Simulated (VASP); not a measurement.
# Rh (Fm-3m) in VASP: notebook

Rh is run at these levels: LDA; tasks: single point.

Everything below comes from runs of VASP 6.6.1. Logs are shortened: lines on timing, memory, paths and dates and some standing lists are left out, and cuts for length are marked.

## 1. The cell of the first run

It takes space group Fm-3m (No. 225, cubic). The conventional cell has a = 3.852 Å, b = 3.852 Å, c = 3.852 Å, α = 90.00°, β = 90.00°, γ = 90.00°. Within 3.6 Å of Rh (site symmetry m-3m) lie 12 Rh at 2.72 Å.

## 2. Single point, LDA, collinear spin, ferromagnetic start (14.28 Å³/atom)

INCAR

```
SYSTEM = Rh
PREC = Accurate ; ENCUT = 520
EDIFF = 1E-6 ; ISMEAR = -1
SIGMA = 0.05 ; LREAL = .False.
LASPH = .True. ; NELM = 150
ALGO = Normal ; ISIF = 2
LWAVE = .False. ; LCHARG = .True.
ISPIN = 2 ; MAGMOM = 1
LORBIT = 11 ; LMAXMIX = 4
GGA = CA ; LELF = .True.
LVHAR = .True. ; NBANDS = 18
```

KPOINTS

```
Automatic mesh
0
Gamma
  24 24 24
  0 0 0
```

POSCAR

```
Rh
1.0
    0.0000000000      1.9257602638      1.9257602638
    1.9257602638      0.0000000000      1.9257602638
    1.9257602638      1.9257602638      0.0000000000
Rh
1
Direct
    0.0000000000      0.0000000000      0.0000000000
```

Potentials or basis: VASP PAW LDA potentials, release 64 (Rh_pv).

Command:

```console
$ cat potpaw_LDA.64/Rh_pv/POTCAR > POTCAR
$ mpirun -np 1 vasp_std > vasp.out
```

OUTCAR:

```text
SYSTEM = Rh
   PREC = Accurate
   ENCUT = 520
   EDIFF = 1E-6
   ISMEAR = -1
   LREAL = .False.
   LASPH = .True.
   NELM = 150
   ISIF = 2
   ISPIN = 2
   LORBIT = 11
   GGA = CA

 ion  position               nearest neighbor table
   1  0.000  0.000  0.000-

  LATTYP: Found a face centered cubic cell.
 ALAT       =     3.8515205276

  Lattice vectors:

 A1 = (   0.0000000000,   1.9257602638,   1.9257602638)
 A2 = (   1.9257602638,   0.0000000000,   1.9257602638)
 A3 = (   1.9257602638,   1.9257602638,   0.0000000000)

Analysis of symmetry for initial positions (statically):
=====================================================================
 Subroutine PRICEL returns:
 Original cell was already a primitive cell.

 Routine SETGRP: Setting up the symmetry group for a
 face centered cubic supercell.

 Subroutine GETGRP returns: Found 48 space group operations
 (whereof 48 operations were pure point group operations)
 out of a pool of 48 trial point group operations.

The static configuration has the point symmetry O_h .

Analysis of symmetry for dynamics (positions and initial velocities):
=====================================================================
 Subroutine PRICEL returns:
 Original cell was already a primitive cell.

 Routine SETGRP: Setting up the symmetry group for a
 face centered cubic supercell.

 Subroutine GETGRP returns: Found 48 space group operations
 (whereof 48 operations were pure point group operations)
 out of a pool of 48 trial point group operations.

The dynamic configuration has the point symmetry O_h .

Analysis of structural, dynamic, and magnetic symmetry:
=====================================================================
 Subroutine PRICEL returns:
 Original cell was already a primitive cell.

 Routine SETGRP: Setting up the symmetry group for a
 face centered cubic supercell.

 Subroutine GETGRP returns: Found 48 space group operations
 (whereof 48 operations were pure point group operations)
 out of a pool of 48 trial point group operations.

The overall configuration has the point symmetry O_h .

 Subroutine INISYM returns: Found 48 space group operations
 (whereof 48 operations are pure point group operations),
 and found     1 'primitive' translations

----------------------------------------------------------------------------------------

                                     Primitive cell

[... 94 lines left out ...]
   ISIF   =      2    stress and relaxation
   ISYM   =      2    0-nonsym 1-usesym 2-fastsym
   POTIM  = 0.5000    time-step for ionic-motion
   TEBEG  =    0.0;   TEEND  =   0.0 temperature during run
   PSTRESS=    0.0 pullay stress
   NELECT =      15.0000    total number of electrons
   NUPDOWN=      -1.0000    fix difference up-down
   EMIN   =  10.00;   EMAX   =-10.00  energy-range for DOS
   EFERMI =   0.00;   METHOD = LEGACY
   ISMEAR =    -1;   SIGMA  =   0.05  broadening in eV -4-tet -1-fermi 0-gaus
   EFERMI_NEDOS =   21; number of points for ismear=-14 and -15
   IALGO  =     38    algorithm
   IMIX   =      4    mixing-type and parameters
     AMIX     =   0.40;   BMIX     =  1.00
     AMIX_MAG =   1.60;   BMIX_MAG =  1.00
  volume/ion in A,a.u.               =      14.28        96.39
  Fermi-wavevector in a.u.,A,eV,Ry     =   1.664024  3.144550 37.674223  2.768977
  Thomas-Fermi vector in A             =   2.750640
   LORBIT       =     11    0 simple, 1 ext, 2 COOP (PROOUT), +10 PAW based schemes
   GGA     = CA    functional components
   LHFCALC =     F    Hartree Fock is set to
   AEXX    =    0.0000 exact exchange contribution
   IVDW    =     0    specifies the selected vdW correction
   LEPSILON=     F    determine dielectric tensor
   LRPA    =     F    only Hartree local field effects (RPA)
 spin polarized calculation
  energy-cutoff  :      520.00
  volume of cell :       14.28
 maximum number of plane-waves:       397
   NGX = 11   NGY = 11   NGZ = 11

 number of electron      14.9999998 magnetization      -0.0000306

 number of electron      14.9999998 magnetization       0.0003959

 Free energy of the ion-electron system (eV)
  ---------------------------------------------------
  ext. energy  EPLUGINS =         0.00000000
  ---------------------------------------------------
  free energy    TOTEN  =        -8.62322084 eV

  energy without entropy =       -8.61236711  energy(sigma->0) =       -8.61779397

 E-fermi :  11.0091     XC(G=0): -14.1108

 val. band max:       11.0067594728   @ k =  -0.4167   0.4583   0.0833
 cond. band min:      11.0116103317   @ k =   0.4167   0.0833   0.0417
 fundamental gap:      0.0048508589
 Fermi energy:        11.0091070312

 spin component 1

 k-point     1 :       0.0000    0.0000    0.0000
  band No.  band energies     occupation
      1     -35.0914      1.00000
      2     -35.0914      1.00000
      3     -35.0914      1.00000
      4       3.2644      1.00000
      5       8.0790      1.00000
      6       8.0790      1.00000
[... 493 lines left out ...]
     17      41.8074      0.00000
     18      47.8801      0.00000

 [... further k-points ...]

 spin component 2

 k-point     1 :       0.0000    0.0000    0.0000
  band No.  band energies     occupation
      1     -35.0908      1.00000
      2     -35.0908      1.00000
      3     -35.0908      1.00000
      4       3.2645      1.00000
      5       8.0793      1.00000
      6       8.0793      1.00000
[... 493 lines left out ...]
     17      41.8075      0.00000
     18      47.8802      0.00000

 [... further k-points ...]
[... 5 lines left out ...]
  --------------------------------------------------------------------------------------
  -------------------------------------------------------------------------------------
  Total       -1.7359320     -1.7359320     -1.7359320      0.0000000     -0.0000000      0.0000000
  in kB     -194.7182331   -194.7182331   -194.7182331      0.0000000     -0.0000000      0.0000000
  external PRESSURE =    -194.7182331 kB  Pullay stress =       0.0000000 kB

 VOLUME and BASIS-vectors are now :
 -----------------------------------------------------------------------------
  energy-cutoff  :      520.00
  volume of cell :       14.28
      direct lattice vectors                 reciprocal lattice vectors
     0.000000000  1.925760264  1.925760264    -0.259637718  0.259637718  0.259637718
     1.925760264  0.000000000  1.925760264     0.259637718 -0.259637718  0.259637718
     1.925760264  1.925760264  0.000000000     0.259637718  0.259637718 -0.259637718

 POSITION                                       TOTAL-FORCE (eV/Angst)
 -----------------------------------------------------------------------------------
      0.00000      0.00000      0.00000        -0.000000     -0.000000     -0.000000
 -----------------------------------------------------------------------------------
    total drift:                                0.000000     -0.000000     -0.000000

  FREE ENERGIE OF THE ION-ELECTRON SYSTEM (eV)
  ---------------------------------------------------
  free  energy   TOTEN  =        -8.6232208376 eV

  energy  without entropy=       -8.6123671066  energy(sigma->0) =       -8.61779397

 total charge

# of ion       s       p       d       tot
------------------------------------------
    1        0.400   6.280   7.037  13.717

 magnetization (x)

# of ion       s       p       d       tot
------------------------------------------
    1       -0.000  -0.000   0.000   0.000
```

stdout:

```text
POSCAR found type information on POSCAR Rh
 POSCAR found :  1 types and       1 ions
 scaLAPACK will be used
 LDA part: xc-table for (Slater(with rela. corr.)+CA(PZ))
 , standard interpolation
 POSCAR, INCAR and KPOINTS ok, starting setup
 FFT: planning ... GRIDC
 FFT: planning ... GRID_SOFT
 FFT: planning ... GRID
 WAVECAR not read
 entering main loop
```

It took 88 s on 1 thread of Intel Xeon Platinum 8488C (Sapphire Rapids), shared host; peak memory 0.24 GiB.

What came out:

```
Free energy                                           : -8.6232 eV
Pressure                                              : -19.5 GPa
Net moment                                            : 0.00 μB per cell
Valence electrons inside the program's atomic spheres : Rh 13.72
```

Caveat: the cell stands under tension.

## 3. Single point, LDA, collinear spin, ferromagnetic start (14.81 Å³/atom)

This run uses another cell than the first one, of 14.81 Å³/atom.

INCAR

```
SYSTEM = Rh
ALGO = Normal
EDIFF = 1E-7
ENCUT = 520
ISIF = 2
ISMEAR = -1
ISPIN = 2
LASPH = .TRUE.
LCHARG = .FALSE.
LMAXMIX = 4
LORBIT = 11
LREAL = .FALSE.
LWAVE = .FALSE.
MAGMOM = 1
NBANDS = 18
NELM = 150
PREC = Accurate
SIGMA = 0.05
```

KPOINTS

```
k-points
0
G
  24 24 24
  0 0 0
```

POSCAR

```
Rh
1.0
    0.0000000000      1.9492474599      1.9492474599
    1.9492474599      0.0000000000      1.9492474599
    1.9492474599      1.9492474599      0.0000000000
Rh
1
Direct
    0.0000000000      0.0000000000      0.0000000000
```

Potentials or basis: VASP PAW LDA potentials, release 64 (Rh_pv).

Command:

```console
$ cat potpaw_LDA.64/Rh_pv/POTCAR > POTCAR
$ mpirun -np 1 vasp_std > vasp.out
```

It took 1.7 min on 1 thread of Intel Xeon Platinum 8488C (Sapphire Rapids), shared host; peak memory 0.26 GiB.

The run converged. Its results:

```yaml
Free_energy: -8.5476 eV
Pressure: -26.3 GPa
Net_moment: 0.00 μB per cell
Valence_electrons_inside_the_program's_atomic_spheres: Rh 13.66
```

Levels at points of the mesh, in eV from the Fermi level:
Spin up:
```
           k point  band 4  band 5  band 6  band 7  band 8  band 9  band 10  band 11
(0.00, 0.00, 0.00)   -7.48   -2.77   -2.77   -2.77   -0.88   -0.88    15.99    20.55
(0.50, 0.00, 0.00)   -5.57   -2.82   -2.82    0.51    0.51    0.79     7.85    15.48
(0.50, 0.50, 0.00)   -5.66   -5.34    0.49    0.87    0.87    3.13    11.32    12.78
```
Spin down:
```csv
k point,band 5,band 6,band 7,band 8,band 9,band 10
"(0.00, 0.00, 0.00)",-2.77,-2.77,-2.77,-0.88,-0.88,15.99
"(0.50, 0.00, 0.00)",-2.82,-2.82,0.51,0.51,0.79,7.85
"(0.50, 0.50, 0.00)",-5.34,0.49,0.87,0.87,3.13,11.32
```

Caveat: the cell stands under tension.

## 4. Single point, LDA (14.30 Å³/atom)

INCAR

```
SYSTEM = Rh
PREC = Accurate
ENCUT = 500
EDIFF = 1E-6
ISMEAR = -1
SIGMA = 0.1
LREAL = .False.
LASPH = .True.
NELM = 120
ALGO = Normal
ISIF = 2
LWAVE = .False.
LCHARG = .True.
LELF = .True.
LVHAR = .True.
NBANDS = 14
GGA_COMPAT = .False.
```

KPOINTS

```
regular mesh
0
Gamma
  24 24 24
  0 0 0
```

POSCAR

```
Rh
1.0
    0.0000000000      1.9264137119      1.9264137119
    1.9264137119      0.0000000000      1.9264137119
    1.9264137119      1.9264137119      0.0000000000
Rh
1
Direct
    0.0000000000      0.0000000000      0.0000000000
```

Potentials or basis: VASP PAW LDA potentials, release 64 (Rh_pv).

Command:

```console
$ cat potpaw_LDA.64/Rh_pv/POTCAR > POTCAR
$ mpirun -np 1 vasp_std > vasp.out
```

OUTCAR:

```text
SYSTEM = Rh
   PREC = Accurate
   ENCUT = 500
   EDIFF = 1E-6
   ISMEAR = -1
   LREAL = .False.
   LASPH = .True.
   NELM = 120
   ISIF = 2

 ion  position               nearest neighbor table
   1  0.000  0.000  0.000-

  LATTYP: Found a face centered cubic cell.
 ALAT       =     3.8528274238

  Lattice vectors:

 A1 = (   0.0000000000,   1.9264137119,   1.9264137119)
 A2 = (   1.9264137119,   0.0000000000,   1.9264137119)
 A3 = (   1.9264137119,   1.9264137119,   0.0000000000)

Analysis of symmetry for initial positions (statically):
=====================================================================
 Subroutine PRICEL returns:
 Original cell was already a primitive cell.

 Routine SETGRP: Setting up the symmetry group for a
 face centered cubic supercell.

 Subroutine GETGRP returns: Found 48 space group operations
 (whereof 48 operations were pure point group operations)
 out of a pool of 48 trial point group operations.

The static configuration has the point symmetry O_h .

Analysis of symmetry for dynamics (positions and initial velocities):
=====================================================================
 Subroutine PRICEL returns:
 Original cell was already a primitive cell.
[... 159 lines left out ...]

 k-point     1 :       0.0000    0.0000    0.0000
  band No.  band energies     occupation
      1     -35.1015      2.00000
      2     -35.1015      2.00000
      3     -35.1015      2.00000
      4       3.2538      2.00000
      5       8.0697      2.00000
      6       8.0697      2.00000
      7       8.0697      2.00000
      8      10.0681      1.99979
      9      10.0681      1.99979
     10      26.9724      0.00000
     11      31.4522      0.00000
     12      32.1528      0.00000
     13      32.1528      0.00000
     14      32.1528      0.00000
[... 377 lines left out ...]
      1     -35.7299      2.00000
      2     -35.1946      2.00000
      3     -35.1943      2.00000
      4       5.2225      2.00000
      5       7.9929      2.00000
      6       8.0944      2.00000
      7      10.5992      1.95913
      8      11.5010      0.01155
      9      12.0761      0.00004
     10      19.7789      0.00000
     11      26.6844      0.00000
     12      31.4517      0.00000
     13      31.7255      0.00000
     14      32.0086      0.00000

 [... further k-points ...]
[... 5 lines left out ...]
  --------------------------------------------------------------------------------------
  -------------------------------------------------------------------------------------
  Total       -1.7128687     -1.7128687     -1.7128687     -0.0000000      0.0000000     -0.0000000
  in kB     -191.9357940   -191.9357940   -191.9357940     -0.0000000      0.0000000     -0.0000000
  external PRESSURE =    -191.9357940 kB  Pullay stress =       0.0000000 kB

 VOLUME and BASIS-vectors are now :
 -----------------------------------------------------------------------------
  energy-cutoff  :      500.00
  volume of cell :       14.30
      direct lattice vectors                 reciprocal lattice vectors
     0.000000000  1.926413712  1.926413712    -0.259549648  0.259549648  0.259549648
     1.926413712  0.000000000  1.926413712     0.259549648 -0.259549648  0.259549648
     1.926413712  1.926413712  0.000000000     0.259549648  0.259549648 -0.259549648

 POSITION                                       TOTAL-FORCE (eV/Angst)
 -----------------------------------------------------------------------------------
      0.00000      0.00000      0.00000        -0.000000     -0.000000      0.000000
 -----------------------------------------------------------------------------------
    total drift:                                0.000000      0.000000      0.000000

  FREE ENERGIE OF THE ION-ELECTRON SYSTEM (eV)
  ---------------------------------------------------
  free  energy   TOTEN  =        -8.6387240905 eV

  energy  without entropy=       -8.5914047475  energy(sigma->0) =       -8.61506442
```

OSZICAR:

```text
N       E                     dE             d eps       ncg     rms          rms(c)
DAV:   1     0.117616898833E+03    0.11762E+03   -0.85389E+03 11662   0.110E+03
DAV:   2    -0.763032991178E+01   -0.12525E+03   -0.11975E+03 12698   0.335E+02
DAV:   3    -0.921502137097E+01   -0.15847E+01   -0.15821E+01 14102   0.414E+01
DAV:   4    -0.922112122796E+01   -0.60999E-02   -0.60996E-02 13346   0.264E+00
DAV:   5    -0.922117661739E+01   -0.55389E-04   -0.55390E-04 13850   0.223E-01    0.963E+00
DAV:   6    -0.865943980260E+01    0.56174E+00   -0.99546E-01 12266   0.135E+01    0.303E+00
DAV:   7    -0.864367879225E+01    0.15761E-01   -0.16135E-02 13262   0.129E+00    0.154E+00
DAV:   8    -0.863879654157E+01    0.48823E-02   -0.37365E-03 12686   0.843E-01    0.113E-01
DAV:   9    -0.863871855317E+01    0.77988E-04   -0.11510E-04 12470   0.148E-01    0.320E-02
DAV:  10    -0.863872413226E+01   -0.55791E-05   -0.30076E-06 12836   0.201E-02    0.132E-03
DAV:  11    -0.863872409050E+01    0.41761E-07   -0.11444E-07  6214   0.451E-03
   1 F= -.86387241E+01 E0= -.86150644E+01  d E =-.473193E-01
```

stdout:

```text
POSCAR found type information on POSCAR Rh
 POSCAR found :  1 types and       1 ions
 scaLAPACK will be used
 LDA part: xc-table for (Slater(with rela. corr.)+CA(PZ))
 , standard interpolation
 POSCAR, INCAR and KPOINTS ok, starting setup
 FFT: planning ... GRIDC
 FFT: planning ... GRID_SOFT
 FFT: planning ... GRID
 WAVECAR not read
 entering main loop
```

Wall time 65 s (1 thread of Intel Xeon 8481C, shared host); peak memory 0.18 GiB.

What came out:

```yaml
Free_energy: -8.6387 eV
Pressure: -19.2 GPa
Band_gap_on_the_k_mesh: zero (an odd number of electrons rules out a gap without spin polarisation)
```

Levels at points of the mesh, in eV from the Fermi level:
```tsv
k point	band 5	band 6	band 7	band 8	band 9	band 10
(0.00, 0.00, 0.00)	-2.92	-2.92	-2.92	-0.92	-0.92	15.99
(0.50, 0.00, 0.00)	-2.97	-2.97	0.55	0.55	0.75	8.20
(0.50, 0.50, 0.00)	-5.63	0.53	0.93	0.93	3.17	11.76
```

Caveat: the cell stands under tension.

(Part 1 of 2 ends here.)
